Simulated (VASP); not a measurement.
# Os (Im-3m) in VASP: notebook

Os is run at these levels: r2SCAN; tasks: single point, relaxation of cell and atoms.

All numbers are computed with VASP 6.6.1; they aren't measurements. Logs are shortened: lines on timing, memory, paths and dates and some standing lists are left out, and cuts for length are marked.

### 1 The cell of the first run

It takes space group Im-3m (No. 229, cubic). Conventional cell: a = 3.071 Å, b = 3.071 Å, c = 3.071 Å, α = 90.00°, β = 90.00°, γ = 90.00°. Within 3.5 Å of Os (site symmetry m-3m) lie 14 Os at 2.66 to 3.07 Å.

This isn't the form of Os at room conditions, which is hcp.

### 2 Single point, r2SCAN

POSCAR reads:

```
Os
1.0
   -1.5353601113      1.5353601113      1.5353601113
    1.5353601113     -1.5353601113      1.5353601113
    1.5353601113      1.5353601113     -1.5353601113
Os
1
Direct
    0.0000000000      0.0000000000      0.0000000000
```

INCAR.step1 reads:

```
PREC     = Accurate       # precision mode
ENCUT    = 520            # plane-wave cutoff, eV
ISMEAR   = 0              # smearing method
SIGMA    = 0.1            # smearing width, eV
LREAL    = F              # projectors in reciprocal space
LASPH    = T              # aspherical terms in the spheres
NELM     = 60             # most SCF steps
NBANDS   = 10             # bands
GGA      = PE             # functional
ALGO     = Normal         # electronic algorithm
EDIFF    = 1E-4           # SCF threshold, eV
LWAVE    = T              # write WAVECAR
LCHARG   = F              # write CHGCAR
```

INCAR.step2 reads:

```
PREC     = Accurate       # precision mode
ENCUT    = 520            # plane-wave cutoff, eV
EDIFF    = 1E-7           # SCF threshold, eV
ISMEAR   = 0              # smearing method
SIGMA    = 0.1            # smearing width, eV
LREAL    = F              # projectors in reciprocal space
LASPH    = T              # aspherical terms in the spheres
NELM     = 60             # most SCF steps
ALGO     = Normal         # electronic algorithm
ISIF     = 2              # what is computed and relaxed
LWAVE    = F              # write WAVECAR
LCHARG   = F              # write CHGCAR
METAGGA  = R2SCAN         # meta-GGA
LMIXTAU  = T            
NBANDS   = 10             # bands
ISTART   = 1
```

KPOINTS reads:

```
regular mesh
0
Gamma
  20 20 20
```

Potentials or basis: VASP PAW PBE potentials, release 64 (Os).

Launch:

```console
cat potpaw_PBE.64/Os/POTCAR > POTCAR
cp INCAR.step1 INCAR
mpirun -np 1 vasp_std > vasp.out
cp INCAR.step2 INCAR
mpirun -np 1 vasp_std > vasp.out
```

OUTCAR:

```text
PREC = Accurate
   ENCUT = 520
   EDIFF = 1E-7
   ISMEAR = 0
   LREAL = F
   LASPH = T
   NELM = 60
   ISIF = 2
   METAGGA = R2SCAN
   ISTART = 1

 ion  position               nearest neighbor table
   1  0.000  0.000  0.000-

  LATTYP: Found a body centered cubic cell.
 ALAT       =     3.0707202226

  Lattice vectors:

 A1 = (  -1.5353601113,   1.5353601113,   1.5353601113)
 A2 = (   1.5353601113,  -1.5353601113,   1.5353601113)
 A3 = (   1.5353601113,   1.5353601113,  -1.5353601113)

Analysis of symmetry for initial positions (statically):
=====================================================================
 Subroutine PRICEL returns:
 Original cell was already a primitive cell.

 Routine SETGRP: Setting up the symmetry group for a
 body centered cubic supercell.

 Subroutine GETGRP returns: Found 48 space group operations
 (whereof 48 operations were pure point group operations)
 out of a pool of 48 trial point group operations.

The static configuration has the point symmetry O_h .

Analysis of symmetry for dynamics (positions and initial velocities):
=====================================================================
 Subroutine PRICEL returns:
 Original cell was already a primitive cell.

 Routine SETGRP: Setting up the symmetry group for a
 body centered cubic supercell.

 Subroutine GETGRP returns: Found 48 space group operations
 (whereof 48 operations were pure point group operations)
 out of a pool of 48 trial point group operations.

The dynamic configuration has the point symmetry O_h .

 Subroutine INISYM returns: Found 48 space group operations
 (whereof 48 operations are pure point group operations),
 and found     1 'primitive' translations

----------------------------------------------------------------------------------------

                                     Primitive cell

  volume of cell :      14.4774

  direct lattice vectors                    reciprocal lattice vectors
    -1.535360111  1.535360111  1.535360111     0.000000000  0.325656500  0.325656500
     1.535360111 -1.535360111  1.535360111     0.325656500  0.000000000  0.325656500
     1.535360111  1.535360111 -1.535360111     0.325656500  0.325656500  0.000000000

  length of vectors
     2.659321721  2.659321721  2.659321721     0.460547839  0.460547839  0.460547839

  position of ions in fractional coordinates (direct lattice)
     0.000000000  0.000000000  0.000000000

  ion indices of the primitive-cell ions
   primitive index   ion index
                 1           1

----------------------------------------------------------------------------------------

 KPOINTS: regular mesh

Automatic generation of k-mesh.
 Grid dimensions read from file:
 generate k-points for:   20   20   20

 Generating k-lattice:

  Cartesian coordinates                     Fractional coordinates (reciprocal lattice)
     0.000000000  0.016282825  0.016282825     0.050000000  0.000000000  0.000000000
     0.016282825  0.000000000  0.016282825     0.000000000  0.050000000  0.000000000
     0.016282825  0.016282825  0.000000000     0.000000000  0.000000000  0.050000000

  Length of vectors
     0.023027392  0.023027392  0.023027392

  Shift w.r.t. Gamma in fractional coordinates (k-lattice)
     0.000000000  0.000000000  0.000000000

 Subroutine IBZKPT returns following result:
 ===========================================

 Found    256 irreducible k-points:

 Following reciprocal coordinates:
            Coordinates               Weight
  0.000000  0.000000  0.000000      1.000000
  0.050000  0.000000  0.000000     12.000000
  0.100000  0.000000  0.000000     12.000000
  0.150000  0.000000  0.000000     12.000000
  0.200000  0.000000  0.000000     12.000000
  0.250000  0.000000  0.000000     12.000000
[... 16 lines left out ...]
  0.200000  0.100000  0.000000     48.000000
  0.250000  0.100000  0.000000     48.000000
 [... further k-points ...]
   k-points           NKPTS =    256   k-points in BZ     NKDIM =    256   number of bands    NBANDS=     10
   number of dos      NEDOS =    301   number of ions     NIONS =      1
   total plane-waves  NPLWV =   8000
   dimension x,y,z NGX =    20 NGY =   20 NGZ =   20
   dimension x,y,z NGXF=    40 NGYF=   40 NGZF=   40
   ions per type =               1
   NGX,Y,Z   is equivalent  to a cutoff of  12.50, 12.50, 12.50 a.u.
   NGXF,Y,Z  is equivalent  to a cutoff of  25.01, 25.01, 25.01 a.u.
 SYSTEM =  unknown system
   PREC   = accura    normal or accurate (medium, high low for compatibility)
   ISTART =      1    job   : 0-new  1-cont  2-samecut
   ICHARG =      0    charge: 1-file 2-atom 10-const
   ISPIN  =      1    spin polarized calculation?
   LNONCOLLINEAR =      F non collinear calculations
   LSORBIT =      F    spin-orbit coupling
   LASPH  =      T    aspherical Exc in radial PAW
   ENCUT  =  520.0 eV  38.22 Ry    6.18 a.u.   4.94  4.94  4.94*2*pi/ulx,y,z
   NELM   =     60;   NELMIN=  2; NELMDL=  0     # of ELM steps
   EDIFF  = 0.1E-06   stopping-criterion for ELM
   LREAL  =      F    real-space projection
   EDIFFG = 0.1E-05   stopping-criterion for IOM
   NSW    =      0    number of steps for IOM
   IBRION =     -1    ionic relax: 0-MD 1-quasi-New 2-CG
   NFREE  =      0    steps in history (QN), initial steepest desc. (CG)
   ISIF   =      2    stress and relaxation
   ISYM   =      2    0-nonsym 1-usesym 2-fastsym
   POTIM  = 0.5000    time-step for ionic-motion
   TEBEG  =    0.0;   TEEND  =   0.0 temperature during run
   PSTRESS=    0.0 pullay stress
   NELECT =       8.0000    total number of electrons
   NUPDOWN=      -1.0000    fix difference up-down
   EMIN   =  10.00;   EMAX   =-10.00  energy-range for DOS
   EFERMI =   0.00;   METHOD = LEGACY
   ISMEAR =     0;   SIGMA  =   0.10  broadening in eV -4-tet -1-fermi 0-gaus
   EFERMI_NEDOS =   21; number of points for ismear=-14 and -15
   IALGO  =     38    algorithm
   IMIX   =      4    mixing-type and parameters
     AMIX     =   0.40;   BMIX     =  1.00
     AMIX_MAG =   1.60;   BMIX_MAG =  1.00
  volume/ion in A,a.u.               =      14.48        97.70
  Fermi-wavevector in a.u.,A,eV,Ry     =   1.343408  2.538673 24.555045  1.804745
  Thomas-Fermi vector in A             =   2.471484
   LORBIT       =      0    0 simple, 1 ext, 2 COOP (PROOUT), +10 PAW based schemes
   METAGGA = R2SCAN    functional components
   LHFCALC =     F    Hartree Fock is set to
   AEXX    =    0.0000 exact exchange contribution
   IVDW    =     0    specifies the selected vdW correction
   LEPSILON=     F    determine dielectric tensor
   LRPA    =     F    only Hartree local field effects (RPA)
 non-spin polarized calculation
 Gauss-broadening in eV      SIGMA  =   0.10
  energy-cutoff  :      520.00
  volume of cell :       14.48
 maximum number of plane-waves:       403
   NGX =  9   NGY =  9   NGZ =  9

 number of electron       8.0000001 magnetization

 Free energy of the ion-electron system (eV)
  ---------------------------------------------------
  ext. energy  EPLUGINS =         0.00000000
  ---------------------------------------------------
  free energy    TOTEN  =       -52.08082339 eV

  energy without entropy =      -52.07457272  energy(sigma->0) =      -52.07769805

 E-fermi :   9.0491     XC(G=0): -15.1543

 val. band max:        9.0422643779   @ k =   0.0500   0.0000   0.0000
 cond. band min:       9.0548631736   @ k =   0.3000   0.2000   0.0500
 fundamental gap:      0.0125987957
 Fermi energy:         9.0490566607

 k-point     1 :       0.0000    0.0000    0.0000
  band No.  band energies     occupation
      1      -2.3635      2.00000
      2       5.5150      2.00000
      3       5.5150      2.00000
      4       5.5150      2.00000
      5       9.0387      1.11641
      6       9.0387      1.11641
      7      26.0956      0.00000
      8      26.0956      0.00000
      9      26.0956      0.00000
     10      38.4484      0.00000

 k-point     2 :       0.0500    0.0000    0.0000
  band No.  band energies     occupation
      1      -2.2379      2.00000
      2       5.4505      2.00000
      3       5.5084      2.00000
      4       5.6307      2.00000
      5       8.9437      1.86382
      6       9.0423      1.07653
      7      26.1838      0.00000
      8      26.3008      0.00000
      9      26.3197      0.00000
     10      37.0861      0.00000

 k-point     3 :       0.1000    0.0000    0.0000
  band No.  band energies     occupation
      1      -1.8711      2.00000
      2       5.2678      2.00000
      3       5.4769      2.00000
      4       5.9745      2.00000
      5       8.7142      2.00000
      6       9.0557      0.92475
      7      26.3952      0.00000
      8      26.8818      0.00000
      9      26.9034      0.00000
     10      35.2141      0.00000

 k-point     4 :       0.1500    0.0000    0.0000
  band No.  band energies     occupation
      1      -1.2970      2.00000
      2       4.9956      2.00000
      3       5.3980      2.00000
      4       6.5349      2.00000
      5       8.4820      2.00000
      6       9.0860      0.60117
      7      26.5436      0.00000
      8      27.4111      0.00000
      9      27.8687      0.00000
     10      33.8013      0.00000
[... 222 lines left out ...]
 k-point    22 :       0.1500    0.1000   -0.0000
  band No.  band energies     occupation
      1      -0.2637      2.00000
      2       4.7016      2.00000
      3       4.9552      2.00000
      4       7.7684      2.00000
      5       8.1527      2.00000
      6       9.3181      0.00014
      7      26.6963      0.00000
      8      27.1036      0.00000
      9      28.7267      0.00000
     10      32.5203      0.00000

 k-point    23 :       0.2000    0.1000    0.0000
  band No.  band energies     occupation
      1       0.4663      2.00000
      2       4.3762      2.00000
      3       4.8857      2.00000
      4       8.1595      2.00000
      5       8.7560      1.99997
      6       9.4413      0.00000
      7      25.4387      0.00000
      8      26.3608      0.00000
      9      29.8103      0.00000
     10      31.4884      0.00000

 k-point    24 :       0.2500    0.1000    0.0000
  band No.  band energies     occupation
      1       1.0441      2.00000
      2       4.0685      2.00000
      3       5.0811      2.00000
      4       8.3206      2.00000
      5       9.5182      0.00000
      6       9.8899      0.00000
      7      23.7712      0.00000
      8      25.2161      0.00000
      9      30.0066      0.00000
     10      31.3498      0.00000

 [... further k-points ...]

------------------------ aborting loop because EDIFF is reached ----------------------------------------

  FORCE on cell =-STRESS in cart. coord.  units (eV):
  Direction    XX          YY          ZZ          XY          YZ          ZX
  --------------------------------------------------------------------------------------
  -------------------------------------------------------------------------------------
  Total        0.1053704      0.1053704      0.1053704      0.0000000     -0.0000000     -0.0000000
  in kB       11.6610669     11.6610669     11.6610669      0.0000000     -0.0000000     -0.0000000
  external PRESSURE =      11.6610669 kB  Pullay stress =       0.0000000 kB

 VOLUME and BASIS-vectors are now :
 -----------------------------------------------------------------------------
  energy-cutoff  :      520.00
  volume of cell :       14.48
      direct lattice vectors                 reciprocal lattice vectors
    -1.535360111  1.535360111  1.535360111     0.000000000  0.325656500  0.325656500
     1.535360111 -1.535360111  1.535360111     0.325656500  0.000000000  0.325656500
     1.535360111  1.535360111 -1.535360111     0.325656500  0.325656500  0.000000000

 POSITION                                       TOTAL-FORCE (eV/Angst)
 -----------------------------------------------------------------------------------
      0.00000      0.00000      0.00000        -0.000000     -0.000000     -0.000000
 -----------------------------------------------------------------------------------
    total drift:                                0.000000      0.000000      0.000000

  FREE ENERGIE OF THE ION-ELECTRON SYSTEM (eV)
  ---------------------------------------------------
  free  energy   TOTEN  =       -52.0808233866 eV

  energy  without entropy=      -52.0745727185  energy(sigma->0) =      -52.07769805
```

Run time: 77 s. Hardware: 1 thread of Intel Xeon 6975P-C (Granite Rapids), shared host; peak memory 0.15 GiB.

Results:

```yaml
Free_energy: -52.0808 eV
Pressure: 1.2 GPa
Band_gap_on_the_k_mesh: zero (bands 4 and 5 overlap by 4.64 eV)
```

Caveat: the PAW data sets were made with another functional, which shifts forces and pressure a little; spin-orbit coupling is left out, which moves the levels of the heavy elements.

### 3 Relaxation of cell and atoms, r2SCAN

POSCAR reads:

```
Os
1.0
   -1.5350344423      1.5350344423      1.5350344423
    1.5350344423     -1.5350344423      1.5350344423
    1.5350344423      1.5350344423     -1.5350344423
Os
1
Direct
    0.0000000000      0.0000000000      0.0000000000
```

INCAR.step1 reads:

```
SYSTEM = Os
  PREC = Accurate
  ENCUT = 600
  ISMEAR = 0
  SIGMA = 0.1
  LREAL = .FALSE.
  LASPH = .TRUE.
  NELM = 60
  GGA = PE
  ALGO = Normal
  EDIFF = 1E-4
  LWAVE = .TRUE.
  LCHARG = .FALSE.
```

INCAR.step2 reads:

```
SYSTEM = Os
  PREC = Accurate
  ENCUT = 600
  EDIFF = 1E-7
  ISMEAR = 0
  SIGMA = 0.1
  LREAL = .FALSE.
  LASPH = .TRUE.
  NELM = 60
  ALGO = Normal
  ISIF = 3
  LWAVE = .FALSE.
  LCHARG = .FALSE.
  METAGGA = R2SCAN
  LMIXTAU = .TRUE.
  IBRION = 2
  NSW = 100
  EDIFFG = -0.01
  ISTART = 1
```

KPOINTS reads:

```
Automatic mesh
0
G
  20 20 20
  0 0 0
```

Potentials or basis: VASP PAW PBE potentials, release 64 (Os).

Launch:

```console
cat potpaw_PBE.64/Os/POTCAR > POTCAR
cp INCAR.step1 INCAR
mpirun -np 1 vasp_std > vasp.out
cp INCAR.step2 INCAR
mpirun -np 1 vasp_std > vasp.out
```

Wall time 2.7 min (1 thread of Intel Xeon 6975P-C (Granite Rapids), shared host); peak memory 0.18 GiB.

It converged, with:

| Property | Result |
| --- | --- |
| Free energy | -52.0808 eV |
| Relaxed volume | 14.52 Å³/atom |
| Relaxed cell | a = 2.662 Å, b = 2.662 Å, c = 2.662 Å, α = 109.47°, β = 109.47°, γ = 109.47° |
| Space group after relaxing (to 0.1 Å) | Im-3m (No. 229) |
| Energy gained by relaxing | 0.3 meV/atom |
| Ionic steps | 3 |
| Pressure after relaxing | 0.0 GPa |
| Band gap on the k mesh | zero (bands 4 and 5 overlap by 4.61 eV) |

Step by step:
```
step  energy change (eV)  largest force (eV/Å)  pressure (GPa)  volume (Å³)
   1              0.0000                0.0000            1.52        14.47
   2              0.0042                0.0000           -5.96        14.76
   3             -0.0003                0.0000            0.01        14.52
```

Final structure:
```xyz
1
Lattice="-1.5370 1.5370 1.5370 1.5370 -1.5370 1.5370 1.5370 1.5370 -1.5370" Properties=species:S:1:pos:R:3 pbc="T T T"
Os    0.0000    0.0000    0.0000
```

Levels at points of the mesh, in eV from the Fermi level:
| k point | band 1 | band 2 | band 3 | band 4 | band 5 | band 6 | band 7 | band 8 |
| --- | --- | --- | --- | --- | --- | --- | --- | --- |
| (0.00, 0.00, 0.00) | -11.38 | -3.52 | -3.52 | -3.52 | -0.01 | -0.01 | 17.04 | 17.04 |
| (0.50, 0.00, 0.00) | -8.05 | -5.66 | -0.27 | -0.18 | 0.65 | 3.27 | 9.40 | 13.10 |
| (0.50, 0.50, 0.50) | -7.58 | -7.58 | 2.43 | 2.43 | 2.43 | 8.24 | 8.24 | 8.24 |

Caveat: the PAW data sets were made with another functional, which shifts forces and pressure a little; spin-orbit coupling is left out, which moves the levels of the heavy elements.

### 4 Single point, r2SCAN

POSCAR is that of step 3.

INCAR.step1 reads:

```
SYSTEM = Os
PREC     = Accurate       ! precision mode
ENCUT    = 660            ! plane-wave cutoff, eV
ISMEAR   = 0              ! smearing method
SIGMA    = 0.1            ! smearing width, eV
LREAL    = .False.        ! projectors in reciprocal space
LASPH    = .True.         ! aspherical terms in the spheres
NELM     = 120            ! most SCF steps
NBANDS   = 10             ! bands
GGA      = PE             ! functional
ALGO     = Normal         ! electronic algorithm
EDIFF    = 1E-5           ! SCF threshold, eV
LWAVE    = .True.         ! write WAVECAR
LCHARG   = .False.        ! write CHGCAR
GGA_COMPAT= .False.
```

INCAR.step2 reads:

```
SYSTEM = Os
PREC     = Accurate       ! precision mode
ENCUT    = 660            ! plane-wave cutoff, eV
EDIFF    = 1E-6           ! SCF threshold, eV
ISMEAR   = 0              ! smearing method
SIGMA    = 0.1            ! smearing width, eV
LREAL    = .False.        ! projectors in reciprocal space
LASPH    = .True.         ! aspherical terms in the spheres
NELM     = 120            ! most SCF steps
ALGO     = Normal         ! electronic algorithm
ISIF     = 2              ! what is computed and relaxed
LWAVE    = .False.        ! write WAVECAR
LCHARG   = .False.        ! write CHGCAR
METAGGA  = R2SCAN         ! meta-GGA
LMIXTAU  = .True.       
NBANDS   = 10             ! bands
ISTART   = 1            
GGA_COMPAT= .False.
```

KPOINTS reads:

```
Automatic mesh
0
Gamma
  8 8 8
  0 0 0
```

Launch:

```console
cat potpaw_PBE.64/Os/POTCAR > POTCAR
cp INCAR.step1 INCAR
mpirun -np 1 vasp_std > vasp.out
cp INCAR.step2 INCAR
mpirun -np 1 vasp_std > vasp.out
```

It took 25 s on 1 thread of Intel Xeon 8481C, shared host; peak memory 0.15 GiB.

The run converged. Its results:

- Free energy: -52.0890 eV
- Pressure: 1.2 GPa
- Band gap on the k mesh: zero (bands 4 and 5 overlap by 4.09 eV)

Levels at points of the mesh, in eV from the Fermi level:
| k point | band 2 | band 3 | band 4 | band 5 | band 6 | band 7 |
| --- | --- | --- | --- | --- | --- | --- |
| (0.00, 0.00, 0.00) | -3.60 | -3.60 | -3.60 | -0.09 | -0.09 | 16.98 |
| (0.50, 0.00, 0.00) | -5.75 | -0.34 | -0.25 | 0.58 | 3.23 | 9.38 |
| (0.50, 0.50, 0.50) | -7.70 | 2.38 | 2.38 | 2.38 | 8.20 | 8.20 |

Caveat: the k points lie up to 0.36 Å⁻¹ apart, too coarse for converged energies and pressures of a metal; the PAW data sets were made with another functional, which shifts forces and pressure a little; spin-orbit coupling is left out, which moves the levels of the heavy elements.

### 5 Summary

| task | cell | k mesh | cutoff (eV) | gap on the mesh (eV) | pressure (GPa) |
| --- | --- | --- | --- | --- | --- |
| single point | as given | 20 × 20 × 20 | 520 | none | 1.2 |
| relaxation of cell and atoms | relaxed | 20 × 20 × 20 | 600 | none | 0.0 |
| single point | as given | 8 × 8 × 8 | 660 | none | 1.2 |

Alike in all rows: level r2SCAN; potentials or basis VASP PAW PBE potentials, release 64 (Os); no spin polarisation; smearing gaussian 0.1 eV.

Caveats: some runs use coarse meshes; the PAW data sets were made with another functional, which shifts forces and pressure a little; spin-orbit coupling is left out, which moves the levels of the heavy elements.

Total energies depend on the potentials used, so only differences within one code and one set of settings carry meaning.

The gap in the log of VASP goes by the Fermi energy; the results here count the filled bands.